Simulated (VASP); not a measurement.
# MnF2 (P4_2/mnm) in VASP: single point with PBEsol+U

Aim: the single point of MnF2 with PBEsol+U.

All numbers are computed with VASP 6.6.1; they aren't measurements. Logs are shortened: lines on timing, memory, paths and dates and some standing lists are left out, and cuts for length are marked.

**1. The cell of the first run**

The structure is tetragonal, space group P4_2/mnm (No. 136). Conventional cell: a = 4.873 Å, b = 4.873 Å, c = 3.310 Å, α = 90.00°, β = 90.00°, γ = 90.00°. Mn (site symmetry mmm) has 6 F at 2.10 to 2.13 Å within 2.8 Å. F (site symmetry m2m) has 3 Mn at 2.10 to 2.13 Å and 1 F at 2.69 Å within 2.8 Å.

**2. Single point, PBEsol+U**

File INCAR:

```
  PREC = Accurate
  ENCUT = 520
  EDIFF = 1E-6
  ISMEAR = 0
  SIGMA = 0.05
  LREAL = False
  LASPH = True
  NELM = 150
  ALGO = Normal
  ISIF = 2
  LWAVE = False
  LCHARG = False
  LMAXMIX = 4
  LDAU = True
  LDAUTYPE = 2
  LDAUL = 2 -1
  LDAUU = 3 0
  LDAUJ = 0 0
  LDAUPRINT = 1
  GGA = PS
  NBANDS = 36
```

File KPOINTS:

```
regular mesh
0
Gamma
  4 4 6
```

File POSCAR:

```
MnF2
1.0
    4.8733996600      0.0000000000      0.0000000000
    0.0000000000      4.8733996600      0.0000000000
    0.0000000000      0.0000000000      3.3098997700
Mn F
2 4
Direct
    0.0000000000      0.0000000000      0.0000000000
    0.5000000000      0.5000000000      0.5000000000
    0.3050000000      0.3050000000      0.0000000000
    0.1950000000      0.8050000000      0.5000000000
    0.6950000000      0.6950000000      0.0000000000
    0.8050000000      0.1950000000      0.5000000000
```

Potentials or basis: VASP PAW PBE potentials, release 64 (Mn_pv, F).

Started as:

```bash
$ cat potpaw_PBE.64/Mn_pv/POTCAR potpaw_PBE.64/F/POTCAR > POTCAR
$ mpirun -np 1 vasp_std > vasp.out
```

OUTCAR:

```text
PREC = Accurate
   ENCUT = 520
   EDIFF = 1E-6
   ISMEAR = 0
   LREAL = False
   LASPH = True
   NELM = 150
   ISIF = 2
   GGA = PS

 ion  position               nearest neighbor table
   1  0.000  0.000  0.000-   3 2.10   5 2.10   4 2.13   6 2.13   4 2.13   6 2.13
   2  0.500  0.500  0.500-   4 2.10   6 2.10   5 2.13   3 2.13   3 2.13   5 2.13
   3  0.305  0.305  0.000-   1 2.10   2 2.13   2 2.13
   4  0.195  0.805  0.500-   2 2.10   1 2.13   1 2.13
   5  0.695  0.695  0.000-   1 2.10   2 2.13   2 2.13
   6  0.805  0.195  0.500-   2 2.10   1 2.13   1 2.13

  LATTYP: Found a simple tetragonal cell.
 ALAT       =     4.8733996600
 C/A-ratio  =     0.6791767556

  Lattice vectors:

 A1 = (   4.8733996600,   0.0000000000,   0.0000000000)
 A2 = (   0.0000000000,   4.8733996600,   0.0000000000)
 A3 = (   0.0000000000,   0.0000000000,   3.3098997700)

Analysis of symmetry for initial positions (statically):
=====================================================================
 Subroutine PRICEL returns:
 Original cell was already a primitive cell.

 Routine SETGRP: Setting up the symmetry group for a
 simple tetragonal supercell.

 Subroutine GETGRP returns: Found 16 space group operations
 (whereof  8 operations were pure point group operations)
 out of a pool of 16 trial point group operations.

The static configuration has the point symmetry D_2h.
 The point group associated with its full space group is D_4h.

Analysis of symmetry for dynamics (positions and initial velocities):
=====================================================================
 Subroutine PRICEL returns:
 Original cell was already a primitive cell.

 Routine SETGRP: Setting up the symmetry group for a
 simple tetragonal supercell.

 Subroutine GETGRP returns: Found 16 space group operations
 (whereof  8 operations were pure point group operations)
 out of a pool of 16 trial point group operations.

The dynamic configuration has the point symmetry D_2h.
 The point group associated with its full space group is D_4h.

 Subroutine INISYM returns: Found 16 space group operations
 (whereof  8 operations are pure point group operations),
 and found     1 'primitive' translations

----------------------------------------------------------------------------------------

                                     Primitive cell

  volume of cell :      78.6102

  direct lattice vectors                    reciprocal lattice vectors
     4.873399660  0.000000000  0.000000000     0.205195566  0.000000000  0.000000000
     0.000000000  4.873399660  0.000000000     0.000000000  0.205195566  0.000000000
     0.000000000  0.000000000  3.309899770     0.000000000  0.000000000  0.302123952

  length of vectors
     4.873399660  4.873399660  3.309899770     0.205195566  0.205195566  0.302123952

  position of ions in fractional coordinates (direct lattice)
     0.000000000  0.000000000  0.000000000
     0.500000000  0.500000000  0.500000000
     0.305000000  0.305000000  0.000000000
     0.195000000  0.805000000  0.500000000
     0.695000000  0.695000000  0.000000000
     0.805000000  0.195000000  0.500000000

  ion indices of the primitive-cell ions
   primitive index   ion index
                 1           1
                 2           2
                 3           3
                 4           4
                 5           5
                 6           6

----------------------------------------------------------------------------------------

 KPOINTS: regular mesh

Automatic generation of k-mesh.
 Grid dimensions read from file:
 generate k-points for:    4    4    6

 Generating k-lattice:

  Cartesian coordinates                     Fractional coordinates (reciprocal lattice)
     0.051298891  0.000000000  0.000000000     0.250000000  0.000000000  0.000000000
     0.000000000  0.051298891  0.000000000     0.000000000  0.250000000  0.000000000
     0.000000000  0.000000000  0.050353992     0.000000000  0.000000000  0.166666667

  Length of vectors
     0.051298891  0.051298891  0.050353992
[... 56 lines left out ...]
   NSW    =      0    number of steps for IOM
   IBRION =     -1    ionic relax: 0-MD 1-quasi-New 2-CG
   NFREE  =      0    steps in history (QN), initial steepest desc. (CG)
   ISIF   =      2    stress and relaxation
   ISYM   =      2    0-nonsym 1-usesym 2-fastsym
   POTIM  = 0.5000    time-step for ionic-motion
   TEBEG  =    0.0;   TEEND  =   0.0 temperature during run
   PSTRESS=    0.0 pullay stress
   NELECT =      54.0000    total number of electrons
   NUPDOWN=      -1.0000    fix difference up-down
   EMIN   =  10.00;   EMAX   =-10.00  energy-range for DOS
   EFERMI =   0.00;   METHOD = LEGACY
   ISMEAR =     0;   SIGMA  =   0.05  broadening in eV -4-tet -1-fermi 0-gaus
   EFERMI_NEDOS =   21; number of points for ismear=-14 and -15
   IALGO  =     38    algorithm
   IMIX   =      4    mixing-type and parameters
     AMIX     =   0.40;   BMIX     =  1.00
     AMIX_MAG =   1.60;   BMIX_MAG =  1.00
  volume/ion in A,a.u.               =      13.10        88.41
  Fermi-wavevector in a.u.,A,eV,Ry     =   1.444485  2.729681 28.389069  2.086538
  Thomas-Fermi vector in A             =   2.562775
   LORBIT       =      0    0 simple, 1 ext, 2 COOP (PROOUT), +10 PAW based schemes
 LDA+U is selected, type is set to LDAUTYPE =  2
   angular momentum for each species LDAUL =     2   -1
   U (eV)           for each species LDAUU =   3.0  0.0
   J (eV)           for each species LDAUJ =   0.0  0.0
   GGA     = PS    functional components
   LHFCALC =     F    Hartree Fock is set to
   AEXX    =    0.0000 exact exchange contribution
   IVDW    =     0    specifies the selected vdW correction
   LEPSILON=     F    determine dielectric tensor
   LRPA    =     F    only Hartree local field effects (RPA)
 non-spin polarized calculation
 Gauss-broadening in eV      SIGMA  =   0.05
  energy-cutoff  :      520.00
  volume of cell :       78.61
 maximum number of plane-waves:      2144
   NGX = 19   NGY = 19   NGZ = 13

atom =   1  type =  1  l = 2

 onsite density matrix

spin component  1

  0.4621  0.0000  0.4098  0.0000  0.0000
  0.0000  0.5057  0.0000  0.4198  0.0000
  0.4098  0.0000  0.5607  0.0000  0.0000
  0.0000  0.4198  0.0000  0.5057  0.0000
  0.0000  0.0000  0.0000  0.0000  0.4910

spin component  2

  0.4621  0.0000  0.4098  0.0000  0.0000
  0.0000  0.5057  0.0000  0.4198  0.0000
  0.4098  0.0000  0.5607  0.0000  0.0000
  0.0000  0.4198  0.0000  0.5057  0.0000
  0.0000  0.0000  0.0000  0.0000  0.4910

 occupancies and eigenvectors

  o =  0.0859  v =  0.0000  0.7071  0.0000 -0.7071  0.0000  0.0000  0.0000  0.0000  0.0000  0.0000      0.0000  0.0000  0.0000  0.0000  0.0000  0.0000  0.0000  0.0000  0.0000  0.0000
  o =  0.0859  v =  0.0000  0.0000  0.0000  0.0000  0.0000  0.0000  0.7071  0.0000 -0.7071  0.0000      0.0000  0.0000  0.0000  0.0000  0.0000  0.0000  0.0000  0.0000  0.0000  0.0000
  o =  0.0987  v =  0.0000  0.0000  0.0000  0.0000  0.0000 -0.7481  0.0000  0.6635  0.0000  0.0000      0.0000  0.0000  0.0000  0.0000  0.0000  0.0000  0.0000  0.0000  0.0000  0.0000
  o =  0.0987  v = -0.7481  0.0000  0.6635  0.0000  0.0000  0.0000  0.0000  0.0000  0.0000  0.0000      0.0000  0.0000  0.0000  0.0000  0.0000  0.0000  0.0000  0.0000  0.0000  0.0000
  o =  0.4910  v =  0.0000 -0.0000 -0.0000  0.0000  1.0000  0.0000  0.0000  0.0000  0.0000  0.0000      0.0000  0.0000  0.0000  0.0000  0.0000  0.0000  0.0000  0.0000  0.0000  0.0000
  o =  0.4910  v =  0.0000  0.0000  0.0000  0.0000  0.0000  0.0000 -0.0000 -0.0000  0.0000  1.0000      0.0000  0.0000  0.0000  0.0000  0.0000  0.0000  0.0000  0.0000  0.0000  0.0000
  o =  0.9241  v = -0.6635  0.0000 -0.7481  0.0000 -0.0000  0.0000  0.0000  0.0000  0.0000  0.0000      0.0000  0.0000  0.0000  0.0000  0.0000  0.0000  0.0000  0.0000  0.0000  0.0000
  o =  0.9241  v =  0.0000  0.0000  0.0000  0.0000  0.0000 -0.6635  0.0000 -0.7481  0.0000 -0.0000      0.0000  0.0000  0.0000  0.0000  0.0000  0.0000  0.0000  0.0000  0.0000  0.0000
  o =  0.9256  v =  0.0000  0.0000  0.0000  0.0000  0.0000  0.0000 -0.7071  0.0000 -0.7071 -0.0000      0.0000  0.0000  0.0000  0.0000  0.0000  0.0000  0.0000  0.0000  0.0000  0.0000
  o =  0.9256  v =  0.0000 -0.7071  0.0000 -0.7071 -0.0000  0.0000  0.0000  0.0000  0.0000  0.0000      0.0000  0.0000  0.0000  0.0000  0.0000  0.0000  0.0000  0.0000  0.0000  0.0000

atom =   2  type =  1  l = 2

 onsite density matrix

spin component  1

  0.4621  0.0000 -0.4098  0.0000  0.0000
  0.0000  0.5057  0.0000 -0.4198  0.0000
 -0.4098  0.0000  0.5607  0.0000  0.0000
  0.0000 -0.4198  0.0000  0.5057  0.0000
  0.0000  0.0000  0.0000  0.0000  0.4910

spin component  2

  0.4621  0.0000 -0.4098  0.0000  0.0000
  0.0000  0.5057  0.0000 -0.4198  0.0000
 -0.4098  0.0000  0.5607  0.0000  0.0000
  0.0000 -0.4198  0.0000  0.5057  0.0000
  0.0000  0.0000  0.0000  0.0000  0.4910

 occupancies and eigenvectors

  o =  0.0859  v =  0.0000 -0.7071  0.0000 -0.7071  0.0000  0.0000  0.0000  0.0000  0.0000  0.0000      0.0000  0.0000  0.0000  0.0000  0.0000  0.0000  0.0000  0.0000  0.0000  0.0000
  o =  0.0859  v =  0.0000  0.0000  0.0000  0.0000  0.0000  0.0000 -0.7071  0.0000 -0.7071  0.0000      0.0000  0.0000  0.0000  0.0000  0.0000  0.0000  0.0000  0.0000  0.0000  0.0000
  o =  0.0987  v =  0.0000  0.0000  0.0000  0.0000  0.0000 -0.7481  0.0000 -0.6635  0.0000  0.0000      0.0000  0.0000  0.0000  0.0000  0.0000  0.0000  0.0000  0.0000  0.0000  0.0000
  o =  0.0987  v = -0.7481  0.0000 -0.6635  0.0000  0.0000  0.0000  0.0000  0.0000  0.0000  0.0000      0.0000  0.0000  0.0000  0.0000  0.0000  0.0000  0.0000  0.0000  0.0000  0.0000
  o =  0.4910  v =  0.0000 -0.0000 -0.0000 -0.0000 -1.0000  0.0000  0.0000  0.0000  0.0000  0.0000      0.0000  0.0000  0.0000  0.0000  0.0000  0.0000  0.0000  0.0000  0.0000  0.0000
  o =  0.4910  v =  0.0000  0.0000  0.0000  0.0000  0.0000  0.0000 -0.0000 -0.0000 -0.0000 -1.0000      0.0000  0.0000  0.0000  0.0000  0.0000  0.0000  0.0000  0.0000  0.0000  0.0000
  o =  0.9241  v = -0.6635  0.0000  0.7481  0.0000 -0.0000  0.0000  0.0000  0.0000  0.0000  0.0000      0.0000  0.0000  0.0000  0.0000  0.0000  0.0000  0.0000  0.0000  0.0000  0.0000
  o =  0.9241  v =  0.0000  0.0000  0.0000  0.0000  0.0000 -0.6635  0.0000  0.7481  0.0000 -0.0000      0.0000  0.0000  0.0000  0.0000  0.0000  0.0000  0.0000  0.0000  0.0000  0.0000
  o =  0.9256  v =  0.0000  0.0000  0.0000  0.0000  0.0000  0.0000  0.7071  0.0000 -0.7071  0.0000      0.0000  0.0000  0.0000  0.0000  0.0000  0.0000  0.0000  0.0000  0.0000  0.0000
  o =  0.9256  v =  0.0000  0.7071  0.0000 -0.7071  0.0000  0.0000  0.0000  0.0000  0.0000  0.0000      0.0000  0.0000  0.0000  0.0000  0.0000  0.0000  0.0000  0.0000  0.0000  0.0000

 number of electron      54.0000035 magnetization

 Free energy of the ion-electron system (eV)
  ---------------------------------------------------
  ext. energy  EPLUGINS =         0.00000000
  ---------------------------------------------------
  free energy    TOTEN  =       -30.70460874 eV

  energy without entropy =      -30.69336400  energy(sigma->0) =      -30.69898637

 E-fermi :   2.7457     XC(G=0): -10.0983

 val. band max:        2.7416694101   @ k =   0.5000   0.0000   0.3333
 cond. band min:       2.8104979752   @ k =   0.2500   0.2500   0.3333
 fundamental gap:      0.0688285651
 Fermi energy:         2.7457046240

 k-point     1 :       0.0000    0.0000    0.0000
  band No.  band energies     occupation
      1     -45.0874      2.00000
      2     -45.0874      2.00000
      3     -44.7992      2.00000
      4     -44.7992      2.00000
      5     -44.6062      2.00000
      6     -44.6040      2.00000
[... 925 lines left out ...]
     35      11.2282      0.00000
     36      11.2282      0.00000

------------------------ aborting loop because EDIFF is reached ----------------------------------------

  FORCE on cell =-STRESS in cart. coord.  units (eV):
  Direction    XX          YY          ZZ          XY          YZ          ZX
  --------------------------------------------------------------------------------------
  -------------------------------------------------------------------------------------
  Total       -7.9097134     -7.9097134     -9.7364743      0.0000000      0.0000000      0.0000000
  in kB     -161.2101669   -161.2101669   -198.4419136      0.0000000      0.0000000      0.0000000
  external PRESSURE =    -173.6207491 kB  Pullay stress =       0.0000000 kB

 VOLUME and BASIS-vectors are now :
 -----------------------------------------------------------------------------
  energy-cutoff  :      520.00
  volume of cell :       78.61
      direct lattice vectors                 reciprocal lattice vectors
     4.873399660  0.000000000  0.000000000     0.205195566  0.000000000  0.000000000
     0.000000000  4.873399660  0.000000000     0.000000000  0.205195566  0.000000000
     0.000000000  0.000000000  3.309899770     0.000000000  0.000000000  0.302123952

 POSITION                                       TOTAL-FORCE (eV/Angst)
 -----------------------------------------------------------------------------------
      0.00000      0.00000      0.00000         0.000000      0.000000      0.000000
      2.43670      2.43670      1.65495         0.000000      0.000000      0.000000
      1.48639      1.48639      0.00000         0.081332      0.081332      0.000000
      0.95031      3.92309      1.65495        -0.081332      0.081332      0.000000
      3.38701      3.38701      0.00000        -0.081332     -0.081332      0.000000
      3.92309      0.95031      1.65495         0.081332     -0.081332      0.000000
 -----------------------------------------------------------------------------------
    total drift:                                0.000000      0.000000      0.000000

  FREE ENERGIE OF THE ION-ELECTRON SYSTEM (eV)
  ---------------------------------------------------
  free  energy   TOTEN  =       -30.7046087357 eV

  energy  without entropy=      -30.6933639976  energy(sigma->0) =      -30.69898637
```

Wall time 45 s (1 thread of Intel Xeon Platinum 8259CL at 2.50GHz (Skylake/Cascade Lake), shared host); peak memory 0.21 GiB.

Results:

```
Free energy            : -30.7046 eV
Pressure               : -17.4 GPa
Largest force          : 0.115 eV/Å
Band gap on the k mesh : zero (bands 27 and 28 overlap by 0.26 eV)
```

Forces in eV/Å, atoms in the order of the input:
```
Mn   0.000  0.000  0.000
Mn   0.000  0.000  0.000
F    0.081  0.081  0.000
F   -0.081  0.081  0.000
F   -0.081 -0.081  0.000
F    0.081 -0.081  0.000
```

Stress tensor (GPa, compression positive):
```
-16.12   0.00   0.00
  0.00 -16.12   0.00
  0.00   0.00 -19.84
```

Levels at points of the mesh, in eV from the Fermi level:
```csv
k point,band 24,band 25,band 26,band 27,band 28,band 29,band 30,band 31
"(0.00, 0.00, 0.00)",-1.05,-1.02,-1.02,-0.18,0.43,1.30,1.88,2.45
"(0.50, 0.00, 0.00)",-1.04,-0.97,-0.97,0.11,0.11,2.01,2.01,2.41
"(0.50, 0.50, 0.00)",-1.10,-1.01,-1.01,0.13,0.13,1.70,1.70,2.45
"(0.00, 0.00, 0.50)",-0.81,-0.77,-0.77,-0.07,-0.07,1.88,1.88,2.05
"(0.50, 0.00, 0.50)",-0.98,-0.77,-0.77,-0.04,-0.04,1.65,1.65,2.49
"(0.50, 0.50, 0.50)",-0.89,-0.77,-0.77,-0.13,-0.13,2.00,2.00,2.03
```

Eigenvalues of the final occupation matrices:
| site | spin | trace | eigenvalues |
| --- | --- | --- | --- |
| site 1 d | 1 | 2.53 | 0.09 0.10 0.49 0.92 0.93 |
| site 1 d | 2 | 2.53 | 0.09 0.10 0.49 0.92 0.93 |
| site 2 d | 1 | 2.53 | 0.09 0.10 0.49 0.92 0.93 |
| site 2 d | 2 | 2.53 | 0.09 0.10 0.49 0.92 0.93 |

Caveat: the cell stands under tension; the PAW data sets were made with another functional, which shifts forces and pressure a little; the run has no spin polarisation; U without spin polarisation on a metal has little footing. Spin polarisation is off, so any magnetic state and its effect on volume and gap are missing.

The gap in the log of VASP goes by the Fermi energy; the results here count the filled bands.